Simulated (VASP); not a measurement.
# ZnSeS (P1) in VASP: further runs

Runs on ZnSeS. Level: PBE. Tasks: single point.

Program: VASP 6.6.1. These are calculated values, not measurements. Logs are shortened: lines on timing, memory, paths and dates and some standing lists are left out, and cuts for length are marked.

## Step 1: The cell of the first run

The typed cell holds 6 atoms: a = 4.048 Å, b = 5.140 Å, c = 7.833 Å, α = 76.64°, β = 85.61°, γ = 67.96°.

## Step 2: Single point, PBE

Contents of INCAR:

```
SYSTEM = ZnSeS
ALGO     = Normal         ! electronic algorithm
EDIFF    = 1E-6           ! SCF threshold, eV
ENCUT    = 520            ! plane-wave cutoff, eV
GGA      = PE             ! functional
ISIF     = 2              ! what is computed and relaxed
ISMEAR   = 0              ! smearing method
LASPH    = .TRUE.         ! aspherical terms in the spheres
LCHARG   = .FALSE.        ! write CHGCAR
LREAL    = .FALSE.        ! projectors in reciprocal space
LWAVE    = .FALSE.        ! write WAVECAR
NBANDS   = 33             ! bands
NELM     = 100            ! most SCF steps
PREC     = Accurate       ! precision mode
SIGMA    = 0.1            ! smearing width, eV
```

Contents of KPOINTS:

```
k-points
0
G
  4 4 2
  0 0 0
```

Contents of POSCAR:

```
ZnSeS
1.0
    4.0477335673      0.0000000000      0.0000000000
    1.9284767919      4.7644515217      0.0000000000
    0.5993345591      1.7105707474      7.6202578288
Zn Se S
2 2 2
Direct
    0.5178585013      0.9609200420      0.9517272887
    0.6054147784      0.4393813473      0.4439185171
    0.4924580947      0.4883652729      0.1366989569
    0.4310054760      0.0284577618      0.6384171539
    0.9171143267      0.0829666412      0.0776658771
    0.0361488228      0.4999089349      0.5849055396
```

Potentials or basis: VASP PAW PBE potentials, release 64 (Zn, Se, S).

Run with:

```console
$ cat potpaw_PBE.64/Zn/POTCAR potpaw_PBE.64/Se/POTCAR potpaw_PBE.64/S/POTCAR > POTCAR
$ mpirun -np 1 vasp_std > vasp.out
```

OUTCAR:

```text
SYSTEM = ZnSeS
   EDIFF = 1E-6
   ENCUT = 520
   GGA = PE
   ISIF = 2
   ISMEAR = 0
   LASPH = .TRUE.
   LREAL = .FALSE.
   NELM = 100
   PREC = Accurate

 ion  position               nearest neighbor table
   1  0.518  0.961  0.952-   5 2.30   4 2.43   5 2.46   3 2.56
   2  0.605  0.439  0.444-   6 2.28   6 2.42   3 2.42   4 2.60
   3  0.492  0.488  0.137-   5 2.27   2 2.42   1 2.56
   4  0.431  0.028  0.638-   6 2.31   1 2.43   2 2.60
   5  0.917  0.083  0.078-   3 2.27   1 2.30   1 2.46
   6  0.036  0.500  0.585-   2 2.28   4 2.31   2 2.42

  LATTYP: Found a triclinic cell.
 ALAT       =     5.2145227569
 B/A-ratio  =     0.9856978136
 C/A-ratio  =     2.0401674156
 COS(alpha) =     0.0274566752
 COS(beta)  =     0.5207715985
 COS(gamma) =     0.6944562141

  Lattice vectors:

 A1 = (  -2.1192567754,   4.7644515217,   0.0000000000)
 A2 = (   1.9284767919,   4.7644515217,   0.0000000000)
 A3 = (  -6.7663249018,   3.0538807743,  -7.6202578288)

Analysis of symmetry for initial positions (statically):
=====================================================================
 Subroutine PRICEL returns:
 Original cell was already a primitive cell.

 Routine SETGRP: Setting up the symmetry group for a
 triclinic supercell.

 Subroutine GETGRP returns: Found  1 space group operations
 (whereof  1 operations were pure point group operations)
 out of a pool of  2 trial point group operations.

The static configuration has the point symmetry C_1 .

Analysis of symmetry for dynamics (positions and initial velocities):
=====================================================================
 Subroutine PRICEL returns:
 Original cell was already a primitive cell.

 Routine SETGRP: Setting up the symmetry group for a
 triclinic supercell.

 Subroutine GETGRP returns: Found  1 space group operations
 (whereof  1 operations were pure point group operations)
 out of a pool of  2 trial point group operations.

The dynamic configuration has the point symmetry C_1 .

 Subroutine INISYM returns: Found  1 space group operations
 (whereof  1 operations are pure point group operations),
 and found     1 'primitive' translations

----------------------------------------------------------------------------------------

                                     Primitive cell

  volume of cell :     146.9584

  direct lattice vectors                    reciprocal lattice vectors
     4.047733567  0.000000000  0.000000000     0.247051834 -0.099997602  0.003016469
     1.928476792  4.764451522  0.000000000     0.000000000  0.209887748 -0.047114921
     0.599334559  1.710570747  7.620257829     0.000000000  0.000000000  0.131229156

  length of vectors
     4.047733567  5.139943681  7.832852837     0.266539356  0.215110861  0.131229156

  position of ions in fractional coordinates (direct lattice)
     0.517858501  0.960920042  0.951727289
     0.605414778  0.439381347  0.443918517
     0.492458095  0.488365273  0.136698957
     0.431005476  0.028457762  0.638417154
     0.917114327  0.082966641  0.077665877
     0.036148823  0.499908935  0.584905540

  ion indices of the primitive-cell ions
   primitive index   ion index
                 1           1
                 2           2
                 3           3
                 4           4
                 5           5
                 6           6

----------------------------------------------------------------------------------------

 KPOINTS: k-points

Automatic generation of k-mesh.
 Grid dimensions read from file:
 generate k-points for:    4    4    2

 Generating k-lattice:

  Cartesian coordinates                     Fractional coordinates (reciprocal lattice)
     0.061762958 -0.024999401  0.000754117     0.250000000  0.000000000  0.000000000
     0.000000000  0.052471937 -0.011778730     0.000000000  0.250000000  0.000000000
     0.000000000  0.000000000  0.065614578     0.000000000  0.000000000  0.500000000

  Length of vectors
     0.066634839  0.053777715  0.065614578

  Shift w.r.t. Gamma in fractional coordinates (k-lattice)
     0.000000000  0.000000000  0.000000000

 Subroutine IBZKPT returns following result:
 ===========================================

 Found     20 irreducible k-points:

 Following reciprocal coordinates:
            Coordinates               Weight
  0.000000  0.000000  0.000000      1.000000
  0.250000  0.000000 -0.000000      2.000000
  0.500000  0.000000 -0.000000      1.000000
  0.000000  0.250000  0.000000      2.000000
  0.250000  0.250000  0.000000      2.000000
  0.500000  0.250000 -0.000000      2.000000
[... 12 lines left out ...]
  0.250000  0.500000  0.500000      2.000000
  0.500000  0.500000  0.500000      1.000000
   k-points           NKPTS =     20   k-points in BZ     NKDIM =     20   number of bands    NBANDS=     33
   number of dos      NEDOS =    301   number of ions     NIONS =      6
   total plane-waves  NPLWV =  72000
   dimension x,y,z NGX =    30 NGY =   40 NGZ =   60
   dimension x,y,z NGXF=    60 NGYF=   80 NGZF=  120
   ions per type =               2   2   2
   NGX,Y,Z   is equivalent  to a cutoff of  12.32, 12.94, 12.73 a.u.
   NGXF,Y,Z  is equivalent  to a cutoff of  24.64, 25.88, 25.47 a.u.
 SYSTEM =  ZnSeS
   PREC   = accura    normal or accurate (medium, high low for compatibility)
   ISTART =      0    job   : 0-new  1-cont  2-samecut
   ICHARG =      2    charge: 1-file 2-atom 10-const
   ISPIN  =      1    spin polarized calculation?
   LNONCOLLINEAR =      F non collinear calculations
   LSORBIT =      F    spin-orbit coupling
   LASPH  =      T    aspherical Exc in radial PAW
   ENCUT  =  520.0 eV  38.22 Ry    6.18 a.u.   7.53  9.56 14.56*2*pi/ulx,y,z
   NELM   =    100;   NELMIN=  2; NELMDL= -5     # of ELM steps
   EDIFF  = 0.1E-05   stopping-criterion for ELM
   LREAL  =      F    real-space projection
   EDIFFG = 0.1E-04   stopping-criterion for IOM
   NSW    =      0    number of steps for IOM
   IBRION =     -1    ionic relax: 0-MD 1-quasi-New 2-CG
   NFREE  =      0    steps in history (QN), initial steepest desc. (CG)
   ISIF   =      2    stress and relaxation
   ISYM   =      2    0-nonsym 1-usesym 2-fastsym
   POTIM  = 0.5000    time-step for ionic-motion
   TEBEG  =    0.0;   TEEND  =   0.0 temperature during run
   PSTRESS=    0.0 pullay stress
   NELECT =      48.0000    total number of electrons
   NUPDOWN=      -1.0000    fix difference up-down
   EMIN   =  10.00;   EMAX   =-10.00  energy-range for DOS
   EFERMI =   0.00;   METHOD = LEGACY
   ISMEAR =     0;   SIGMA  =   0.10  broadening in eV -4-tet -1-fermi 0-gaus
   EFERMI_NEDOS =   21; number of points for ismear=-14 and -15
   IALGO  =     38    algorithm
   IMIX   =      4    mixing-type and parameters
     AMIX     =   0.40;   BMIX     =  1.00
     AMIX_MAG =   1.60;   BMIX_MAG =  1.00
  volume/ion in A,a.u.               =      24.49       165.29
  Fermi-wavevector in a.u.,A,eV,Ry     =   1.127432  2.130538 17.294409  1.271103
  Thomas-Fermi vector in A             =   2.264118
   LORBIT       =      0    0 simple, 1 ext, 2 COOP (PROOUT), +10 PAW based schemes
   GGA     = PE    functional components
   LHFCALC =     F    Hartree Fock is set to
   AEXX    =    0.0000 exact exchange contribution
   IVDW    =     0    specifies the selected vdW correction
   LEPSILON=     F    determine dielectric tensor
   LRPA    =     F    only Hartree local field effects (RPA)
 non-spin polarized calculation
 Gauss-broadening in eV      SIGMA  =   0.10
  energy-cutoff  :      520.00
  volume of cell :      146.96
 maximum number of plane-waves:      3978
   NGX = 15   NGY = 19   NGZ = 29

 number of electron      48.0000012 magnetization

 Free energy of the ion-electron system (eV)
  ---------------------------------------------------
  ext. energy  EPLUGINS =         0.00000000
  ---------------------------------------------------
  free energy    TOTEN  =       -18.92178045 eV

  energy without entropy =      -18.92178040  energy(sigma->0) =      -18.92178043

 E-fermi :   2.0862     XC(G=0):  -8.7842

 val. band max:        1.7509446035   @ k =   0.5000   0.5000   0.5000
 cond. band min:       2.4196740847   @ k =   0.5000   0.0000   0.5000
 fundamental gap:      0.6687294812
 Fermi energy:         2.0862043200

 k-point     1 :       0.0000    0.0000    0.0000
  band No.  band energies     occupation
      1     -12.8458      2.00000
      2     -12.5058      2.00000
      3      -9.1753      2.00000
      4      -8.9018      2.00000
      5      -5.1651      2.00000
      6      -5.1342      2.00000
[... 25 lines left out ...]
     32       8.1258      0.00000
     33       8.6083      0.00000

 k-point     2 :       0.2500    0.0000   -0.0000
  band No.  band energies     occupation
      1     -12.5573      2.00000
      2     -12.2823      2.00000
      3      -9.5236      2.00000
      4      -9.3503      2.00000
      5      -5.1123      2.00000
      6      -5.0077      2.00000
[... 25 lines left out ...]
     32       8.2170      0.00000
     33       8.3157      0.00000

 k-point     3 :       0.5000    0.0000   -0.0000
  band No.  band energies     occupation
      1     -12.1296      2.00000
      2     -12.0481      2.00000
      3      -9.9658      2.00000
      4      -9.8071      2.00000
      5      -4.9829      2.00000
      6      -4.9482      2.00000
[... 25 lines left out ...]
     32       8.6973      0.00000
     33       9.7922      0.00000

 k-point     4 :       0.0000    0.2500    0.0000
  band No.  band energies     occupation
      1     -12.6435      2.00000
      2     -12.3375      2.00000
      3      -9.7638      2.00000
      4      -9.4243      2.00000
      5      -5.1244      2.00000
      6      -5.0422      2.00000
[... 25 lines left out ...]
     32       8.1143      0.00000
     33       8.6265      0.00000

 k-point     5 :       0.2500    0.2500    0.0000
  band No.  band energies     occupation
      1     -12.6442      2.00000
      2     -12.3908      2.00000
      3      -9.1648      2.00000
      4      -8.9646      2.00000
      5      -5.1622      2.00000
      6      -5.0732      2.00000
[... 460 lines left out ...]
 k-point    18 :       0.0000    0.5000    0.5000
  band No.  band energies     occupation
      1     -12.2903      2.00000
      2     -12.2158      2.00000
      3     -10.2380      2.00000
      4     -10.0331      2.00000
      5      -5.1014      2.00000
      6      -4.9812      2.00000
[... 25 lines left out ...]
     32       8.3464      0.00000
     33       8.7028      0.00000

 k-point    19 :       0.2500    0.5000    0.5000
  band No.  band energies     occupation
      1     -12.3665      2.00000
      2     -12.2534      2.00000
      3      -9.7384      2.00000
      4      -9.5603      2.00000
      5      -5.1005      2.00000
      6      -4.9732      2.00000
[... 25 lines left out ...]
     32       8.7526      0.00000
     33       8.8949      0.00000

 k-point    20 :       0.5000    0.5000    0.5000
  band No.  band energies     occupation
      1     -12.4111      2.00000
      2     -12.2773      2.00000
      3      -9.1666      2.00000
      4      -9.0075      2.00000
      5      -5.1091      2.00000
      6      -4.9945      2.00000
[... 25 lines left out ...]
     32       8.6516      0.00000
     33       9.4472      0.00000

------------------------ aborting loop because EDIFF is reached ----------------------------------------

  FORCE on cell =-STRESS in cart. coord.  units (eV):
  Direction    XX          YY          ZZ          XY          YZ          ZX
  --------------------------------------------------------------------------------------
  -------------------------------------------------------------------------------------
  Total        0.5119266      1.9702478      0.4405367      0.3268385      0.6049643      0.3011048
  in kB        5.5811511     21.4801311      4.8028404      3.5632742      6.5954710      3.2827190
  external PRESSURE =      10.6213742 kB  Pullay stress =       0.0000000 kB

 VOLUME and BASIS-vectors are now :
 -----------------------------------------------------------------------------
  energy-cutoff  :      520.00
  volume of cell :      146.96
      direct lattice vectors                 reciprocal lattice vectors
     4.047733567  0.000000000  0.000000000     0.247051834 -0.099997602  0.003016469
     1.928476792  4.764451522  0.000000000     0.000000000  0.209887748 -0.047114921
     0.599334559  1.710570747  7.620257829     0.000000000  0.000000000  0.131229156

 POSITION                                       TOTAL-FORCE (eV/Angst)
 -----------------------------------------------------------------------------------
      4.51967      6.20625      7.25241        -0.013392     -0.012150      0.005450
      3.56395      2.85277      3.38277        -0.016354     -0.007295      0.017980
      3.01707      2.56063      1.04168         0.043192     -0.058388      0.015168
      2.18210      1.22764      4.86490         0.002400      0.038731     -0.010086
      3.91878      0.52814      0.59183        -0.019600      0.071734      0.003114
      1.46094      3.38231      4.45713         0.003755     -0.032631     -0.031625
 -----------------------------------------------------------------------------------
    total drift:                               -0.001613      0.001107      0.000183

  FREE ENERGIE OF THE ION-ELECTRON SYSTEM (eV)
  ---------------------------------------------------
  free  energy   TOTEN  =       -18.9217804538 eV

  energy  without entropy=      -18.9217803993  energy(sigma->0) =      -18.92178043
```

Run time: 2.2 min. Hardware: 1 thread of Intel Xeon 8259CL, shared host; peak memory 0.3 GiB.

Results:

| Property | Result |
| --- | --- |
| Free energy | -18.9218 eV |
| Pressure | 1.1 GPa |
| Largest force | 0.074 eV/Å |
| Band gap on the k mesh | 0.67 eV (least direct gap 1.25 eV) |

Forces in eV/Å, atoms in the order of the input:
```
Zn  -0.013 -0.012  0.005
Zn  -0.016 -0.007  0.018
Se   0.043 -0.058  0.015
Se   0.002  0.039 -0.010
S   -0.020  0.072  0.003
S    0.004 -0.033 -0.032
```

Stress tensor (GPa, compression positive):
```
0.56 0.36 0.33
0.36 2.15 0.66
0.33 0.66 0.48
```

[end of part 1 of 2]
